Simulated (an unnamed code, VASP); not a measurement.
## One calculation of ZnHgO2, two programs

```xyz
4
Lattice="1.6649 0.9612 5.9297 -1.6649 0.9612 5.9297 0.0000 -1.9224 5.9297" Properties=species:S:1:pos:R:3 pbc="T T T"
Zn    1.6649    0.9612    5.9096
Hg    0.0000    0.0000    8.7429
O     0.0000    0.0000    6.5432
O     0.0000    0.0000   15.8649
```

Alike in both runs: task single point; functional r2SCAN; k mesh 10 × 10 × 10; occupations fermi-dirac, width 0.02 eV; no spin polarisation.

```csv
,VASP,unnamed code
version,VASP 6.6.1,unnamed code
potentials or method,"VASP PAW PBE potentials, release 64 (Zn, Hg, O)","plane waves, PAW"
plane-wave cutoff (eV),660,500
valence electrons in the cell,36,44
```

The unnamed code gave:

| Item | Value |
| --- | --- |
| pressure (GPa) | 0.0 |
| traceless stress, the component that is largest in VASP (GPa) | 0.01 |
| rms of the force components (eV/Å) | 0.001 |

What did VASP give for the same quantities?

Pressure (GPa): 1.2; traceless stress, the component that is largest in VASP (GPa): 0.33; rms of the force components (eV/Å): 0.025.

VASP's potentials were made for PBE, not for r2SCAN. Atom by atom the forces differ by 0.025 eV/Å (rms over components). VASP's potentials hold 36 valence electrons a cell and the unnamed code's 44, so a difference there can come from the potentials and not from the codes.

Spin-orbit coupling is off throughout.

How long it took:

|  | VASP | unnamed code |
| --- | --- | --- |
| wall time | not given | 31 s |
| run on | 1 core | 2 threads |
| processor | virtual AMD Turin | Arm Neoverse V1 |
| launch command | `mpirun -np 1 vasp_std > vasp.out` | `dft run input.yaml --threads 2 --pin off --max-ram 2764MiB --backend cpu --events-out ev --progress --plain --runs-dir out` |

Each time is that of a single run on a shared host, so it is rough. A time includes anything else that the run computed. The unnamed code was a development build.
